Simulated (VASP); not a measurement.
# B (P6/mmm) in VASP: a series of runs, part 2 of 2

VASP 6.6.1.

## 4. Single point, LDA (volume scaled by 1.04)

Input file INCAR:

```
ALGO = Normal
EDIFF = 1E-6
ENCUT = 520
ISIF = 2
ISMEAR = -1
LASPH = T
LCHARG = F
LREAL = F
LWAVE = F
NBANDS = 12
NELM = 60
PREC = Accurate
SIGMA = 0.1
```

Input file KPOINTS:

```
k-points
0
Gamma
  14 14 13
```

Input file POSCAR:

```
B
1.0
    2.8680570127      0.0000000000      0.0000000000
   -1.4340285064      2.4838102325      0.0000000000
    0.0000000000      0.0000000000      2.8246687915
B
3
Direct
    0.0000000000      0.0000000000      0.0000000000
    0.3333333333      0.6666666667      0.5000000000
    0.6666666667      0.3333333333      0.5000000000
```

Potentials or basis: VASP PAW LDA potentials, release 64 (B).

The run is started by

```console
> cat potpaw_LDA.64/B/POTCAR > POTCAR
> mpirun -np 1 vasp_std > vasp.out
```

OUTCAR:

```text
EDIFF = 1E-6
   ENCUT = 520
   ISIF = 2
   ISMEAR = -1
   LASPH = T
   LREAL = F
   NELM = 60
   PREC = Accurate

 ion  position               nearest neighbor table
   1  0.000  0.000  0.000-
   2  0.333  0.667  0.500-   3 1.66   3 1.66   3 1.66
   3  0.667  0.333  0.500-   2 1.66   2 1.66   2 1.66

  LATTYP: Found a hexagonal cell.
 ALAT       =     2.8680570127
 C/A-ratio  =     0.9848719112

  Lattice vectors:

 A1 = (   2.8680570127,   0.0000000000,   0.0000000000)
 A2 = (  -1.4340285064,   2.4838102325,   0.0000000000)
 A3 = (   0.0000000000,   0.0000000000,   2.8246687915)

Analysis of symmetry for initial positions (statically):
=====================================================================
 Subroutine PRICEL returns:
 Original cell was already a primitive cell.

 Routine SETGRP: Setting up the symmetry group for a
 hexagonal supercell.

 Subroutine GETGRP returns: Found 24 space group operations
 (whereof 24 operations were pure point group operations)
 out of a pool of 24 trial point group operations.

The static configuration has the point symmetry D_6h.

Analysis of symmetry for dynamics (positions and initial velocities):
=====================================================================
 Subroutine PRICEL returns:
 Original cell was already a primitive cell.

 Routine SETGRP: Setting up the symmetry group for a
 hexagonal supercell.

 Subroutine GETGRP returns: Found 24 space group operations
 (whereof 24 operations were pure point group operations)
 out of a pool of 24 trial point group operations.

The dynamic configuration has the point symmetry D_6h.

 Subroutine INISYM returns: Found 24 space group operations
 (whereof 24 operations are pure point group operations),
 and found     1 'primitive' translations

[... 117 lines left out ...]
  volume/ion in A,a.u.               =       6.71        45.26
  Fermi-wavevector in a.u.,A,eV,Ry     =   1.251981  2.365901 21.326541  1.567457
  Thomas-Fermi vector in A             =   2.385903
   LORBIT       =      0    0 simple, 1 ext, 2 COOP (PROOUT), +10 PAW based schemes
   GGA     = CA    functional components
   LHFCALC =     F    Hartree Fock is set to
   AEXX    =    0.0000 exact exchange contribution
   IVDW    =     0    specifies the selected vdW correction
   LEPSILON=     F    determine dielectric tensor
   LRPA    =     F    only Hartree local field effects (RPA)
 non-spin polarized calculation
  energy-cutoff  :      520.00
  volume of cell :       20.12
 maximum number of plane-waves:       556
 NGX is ok and might be reduce to    24
   NGX = 11   NGY = 11   NGZ = 11

 number of electron       9.0000000 magnetization

 Free energy of the ion-electron system (eV)
  ---------------------------------------------------
  ext. energy  EPLUGINS =         0.00000000
  ---------------------------------------------------
  free energy    TOTEN  =       -19.32628599 eV

  energy without entropy =      -19.31143262  energy(sigma->0) =      -19.31885931

 E-fermi :   8.2501     XC(G=0): -12.3567

 val. band max:        8.2137856855   @ k =   0.2857   0.2143   0.0000
 cond. band min:       8.2637257392   @ k =   0.2857   0.2143   0.2308
 fundamental gap:      0.0499400536
 Fermi energy:         8.2500510907

 k-point     1 :       0.0000    0.0000    0.0000
  band No.  band energies     occupation
      1      -8.4990      2.00000
      2       4.0308      2.00000
      3       7.1537      1.99997
      4       7.1537      1.99997
      5       9.0743      0.00053
      6       9.0743      0.00053
      7      10.6007      0.00000
      8      17.8181      0.00000
      9      17.8321      0.00000
     10      18.9081      0.00000
     11      20.2762      0.00000
     12      21.8304      0.00000
[... 331 lines left out ...]
 k-point    24 :       0.3571    0.2857    0.0000
  band No.  band energies     occupation
      1      -2.8423      2.00000
      2      -2.5390      2.00000
      3      -1.3985      2.00000
      4      10.5215      0.00000
      5      11.0948      0.00000
      6      12.2667      0.00000
      7      12.3747      0.00000
      8      13.7553      0.00000
      9      14.1461      0.00000
     10      17.9983      0.00000
     11      19.7629      0.00000
     12      23.2976      0.00000

 [... further k-points ...]
[... 5 lines left out ...]
  --------------------------------------------------------------------------------------
  -------------------------------------------------------------------------------------
  Total       -1.2751724     -1.2751724     -0.7233045      0.0000000      0.0000000      0.0000000
  in kB     -101.5326623   -101.5326623    -57.5914528      0.0000000      0.0000000      0.0000000
  external PRESSURE =     -86.8855925 kB  Pullay stress =       0.0000000 kB

 VOLUME and BASIS-vectors are now :
 -----------------------------------------------------------------------------
  energy-cutoff  :      520.00
  volume of cell :       20.12
      direct lattice vectors                 reciprocal lattice vectors
     2.868057013  0.000000000  0.000000000     0.348668104  0.201303624  0.000000000
    -1.434028506  2.483810233  0.000000000     0.000000000  0.402607247  0.000000000
     0.000000000  0.000000000  2.824668792     0.000000000  0.000000000  0.354023807

 POSITION                                       TOTAL-FORCE (eV/Angst)
 -----------------------------------------------------------------------------------
      0.00000      0.00000      0.00000         0.000000      0.000000      0.000000
     -0.00000      1.65587      1.41233         0.000000     -0.000000     -0.000000
      1.43403      0.82794      1.41233        -0.000000      0.000000      0.000000
 -----------------------------------------------------------------------------------
    total drift:                                0.000000     -0.000000      0.000000

  FREE ENERGIE OF THE ION-ELECTRON SYSTEM (eV)
  ---------------------------------------------------
  free  energy   TOTEN  =       -19.3262859935 eV

  energy  without entropy=      -19.3114326242  energy(sigma->0) =      -19.31885931
```

It took 13 s on 1 thread of Intel Xeon Platinum 8559C (Emerald Rapids), shared host; peak memory 0.14 GiB.

Results:

```
Free energy : -19.3263 eV
Pressure    : -8.7 GPa
```

Stress tensor (GPa, compression positive):
```
-10.15   0.00   0.00
  0.00 -10.15   0.00
  0.00   0.00  -5.76
```

## 5. Single point, LDA (volume scaled by 1.08)

Input file INCAR:

```
SYSTEM = B
PREC     = Accurate       ! precision mode
ENCUT    = 520            ! plane-wave cutoff, eV
EDIFF    = 1E-7           ! SCF threshold, eV
ISMEAR   = -1             ! smearing method
SIGMA    = 0.1            ! smearing width, eV
LREAL    = .FALSE.        ! projectors in reciprocal space
LASPH    = .TRUE.         ! aspherical terms in the spheres
NELM     = 60             ! most SCF steps
ALGO     = Normal         ! electronic algorithm
ISIF     = 2              ! what is computed and relaxed
LWAVE    = .FALSE.        ! write WAVECAR
LCHARG   = .FALSE.        ! write CHGCAR
NBANDS   = 12             ! bands
```

Input file KPOINTS:

```
regular mesh
0
G
  14 14 13
  0 0 0
```

Input file POSCAR:

```
B
1.0
    2.9043653863      0.0000000000      0.0000000000
   -1.4521826932      2.5152542064      0.0000000000
    0.0000000000      0.0000000000      2.8604278888
B
3
Direct
    0.0000000000      0.0000000000      0.0000000000
    0.3333333333      0.6666666667      0.5000000000
    0.6666666667      0.3333333333      0.5000000000
```

The run is started by

```console
> cat potpaw_LDA.64/B/POTCAR > POTCAR
> mpirun -np 1 vasp_std > vasp.out
```

It took 14 s on 1 thread of Intel Xeon Platinum 8559C (Emerald Rapids), shared host; peak memory 0.14 GiB.

It converged, with:

```yaml
Free_energy: -19.2663 eV
Pressure: -16.2 GPa
```

Stress tensor (GPa, compression positive):
```
-19.00   0.00   0.00
  0.00 -19.00   0.00
  0.00   0.00 -10.47
```

Levels at points of the mesh, in eV from the Fermi level:
| k point | band 1 | band 2 | band 3 | band 4 | band 5 | band 6 | band 7 | band 8 |
| --- | --- | --- | --- | --- | --- | --- | --- | --- |
| (0.00, 0.00, 0.00) | -16.37 | -4.06 | -1.05 | -1.05 | 0.84 | 0.84 | 2.10 | 9.18 |
| (0.50, 0.00, 0.00) | -11.90 | -11.59 | -5.28 | 1.08 | 1.35 | 1.53 | 4.76 | 5.92 |

## 6. The runs side by side

```csv
cell,gap on the mesh (eV),pressure (GPa)
"a = 2.793, b = 2.793, c = 2.750 Å, angles 90.0, 90.0, 120.0°, 3 atoms",none,11.2
"a = 2.831, b = 2.831, c = 2.788 Å, angles 90.0, 90.0, 120.0°, 3 atoms",none,0.3
"a = 2.868, b = 2.868, c = 2.825 Å, angles 90.0, 90.0, 120.0°, 3 atoms",none,-8.7
"a = 2.904, b = 2.904, c = 2.860 Å, angles 90.0, 90.0, 120.0°, 3 atoms",none,-16.2
```

Alike in all rows: task single point; level LDA; potentials or basis VASP PAW LDA potentials, release 64 (B); no spin polarisation; k mesh 14 × 14 × 13; cutoff (eV) 520; smearing fermi-dirac 0.1 eV.

Total energies depend on the potentials used, so only differences within one code and one set of settings carry meaning.
